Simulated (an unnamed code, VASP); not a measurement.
# Two plane-wave programs on MgO

Contents of POSCAR:

```
MgO
1.0
    0.0000000000      2.1085000000      2.1085000000
    2.1085000000      0.0000000000      2.1085000000
    2.1085000000      2.1085000000      0.0000000000
Mg O
1 1
Direct
    0.0000000000      0.0000000000      0.0000000000
    0.5000000000      0.5000000000      0.5000000000
```

INCAR.step1

```
SYSTEM = MgO
  PREC = Accurate
  ENCUT = 600
  EDIFF = 1E-5
  ISMEAR = 0
  SIGMA = 0.02
  LREAL = .FALSE.
  LASPH = .TRUE.
  NELM = 60
  ALGO = Normal
  LWAVE = .TRUE.
  LCHARG = .FALSE.
  GGA = PE
  NBANDS = 11
```

The input INCAR.step2:

```
SYSTEM = MgO
  PREC = Accurate
  ENCUT = 600
  EDIFF = 1E-6
  ISMEAR = 0
  SIGMA = 0.02
  LREAL = .FALSE.
  LASPH = .TRUE.
  NELM = 60
  ALGO = Normal
  ISIF = 3
  LWAVE = .FALSE.
  LCHARG = .FALSE.
  GGA = PE
  LHFCALC = .TRUE.
  HFSCREEN = 0.2079
  PRECFOCK = Normal
  IBRION = 2
  NSW = 100
  EDIFFG = -0.005
  ISTART = 1
```

Contents of KPOINTS:

```
Automatic mesh
0
G
  6 6 6
  0 0 0
```

Input for the unnamed code:

```yaml
crystal:
  lattice:
    - [0.0, 2.1085, 2.1085]
    - [2.1085, 0.0, 2.1085]
    - [2.1085, 2.1085, 0.0]
  atoms:
    - { symbol: Mg, position: [0.0, 0.0, 0.0] }
    - { symbol: O, position: [0.5, 0.5, 0.5] }
basis:
  ecutwfc: 420
kpoints:
  mp_grid: { grid: [6, 6, 6] }
hamiltonian:
  xc: hse06
scf:
  occupations: { method: gaussian, width: 0.02 }
output:
  forces: true
  stress: true
  eigenvalues: true
relax:
  adjacent_minimum: "off"
  f_tol: 0.005
  max_steps: 80
  cell: { stress_tol: 0.05 }
```

Alike in both runs: task relaxation of cell and atoms; functional HSE06; k mesh 6 × 6 × 6; occupations gaussian, width 0.02 eV; no spin polarisation.

|  | VASP | unnamed code |
| --- | --- | --- |
| version | VASP 6.6.1 | unnamed code |
| potentials or method | VASP PAW PBE potentials, release 64 (Mg, O) | scalar-relativistic, plane waves, PAW |
| plane-wave cutoff (eV) | 600 | 420 |
| valence electrons in the cell | 8 | 16 |

|  | VASP | unnamed code | unnamed code less VASP |
| --- | --- | --- | --- |
| gap on the k mesh at the Fermi level, each at its own relaxed structure (eV) | 6.56 | 6.56 | +0.006 |
| relaxed volume (Å³/atom) | 9.24 | 9.27 | +0.032 |
| relaxed length of the cell vector where the two differ most in proportion (Å) | 2.967 | 2.971 | +0.0034 |

VASP's potentials hold 8 valence electrons a cell and the unnamed code's 16, so a difference there can come from the potentials and not from the codes.

The k mesh is coarse, so the values compare programs but aren't converged.

Cost of the runs:

|  | unnamed code | VASP |
| --- | --- | --- |
| wall time | 10 s | not given |
| run on | 4 threads | 1 core |
| processor | Arm Neoverse V2 | Intel Xeon Platinum 8559C (Emerald Rapids) |
| launch command | `dft run input.yaml --threads 4 --pin off --max-ram 10240MiB --backend cpu --events-out ev --progress --plain --runs-dir out` | `mpirun -np 1 vasp_std > vasp.out` |

Each time is that of a single run on a shared host, so it is rough. The unnamed code's time covers its whole relaxation, of 6 steps. The unnamed code was a development build. These times show the scale of the cost.
